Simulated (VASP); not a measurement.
Set up this calculation in VASP 6.6.1, as the native input.

| Item | Value |
| --- | --- |
| Task | single point |
| Functional | LDA |
| Potentials or basis | VASP PAW LDA potentials, release 64 (Se, W_sv) |
| Cutoff | 400 eV |
| k mesh | 12 × 12 × 1 |
| Occupations | gaussian, width 0.04 eV |
| Spin | no spin polarisation |
| Dipole correction | yes |
| Further INCAR settings | ALGO = Normal; EDIFF = 1e-06; NBANDS = 20; NELMDL = -8 |

The structure of WSe2 (l.a) lies in POSCAR:

```
WSe2
1.0
    3.2604540181      0.0000000000      0.0000000000
   -1.6302270090      2.8236360075      0.0000000000
    0.0000000000      0.0000000000     24.4800000000
Se W
2 1
Direct
    0.6666666667      0.3333333333      0.3085903930
    0.6666666667      0.3333333333      0.4444345891
    0.3333333333      0.6666666667      0.3764273814
```

The input as run:

INCAR

```
SYSTEM = WSe2
PREC = Accurate
ENCUT = 400
EDIFF = 1E-6
ISMEAR = 0
SIGMA = 0.04
LREAL = .FALSE.
LASPH = .TRUE.
NELM = 120
ALGO = Normal
ISIF = 2
LWAVE = .FALSE.
LCHARG = .FALSE.
LDIPOL = .TRUE.
IDIPOL = 3
DIPOL = 0.5 0.5 0.376
GGA = CA
NBANDS = 20
GGA_COMPAT = .FALSE.
NELMDL = -8
```

KPOINTS

```
Automatic mesh
0
G
  12 12 1
  0 0 0
```

Potentials or basis: VASP PAW LDA potentials, release 64 (Se, W_sv).

Launch:

```console
$ cat potpaw_LDA.64/Se/POTCAR potpaw_LDA.64/W_sv/POTCAR > POTCAR
$ mpirun -np 1 vasp_std > vasp.out
```

It gave:

* Largest force: 0.081 eV/Å
* Band gap on the k mesh: 1.70 eV, direct

Caveat: spin-orbit coupling is left out, which moves the levels of the heavy elements.

Run time: 100 s on 1 thread of Intel Xeon 6975P-C, on a shared host, peak memory 0.25 GiB.
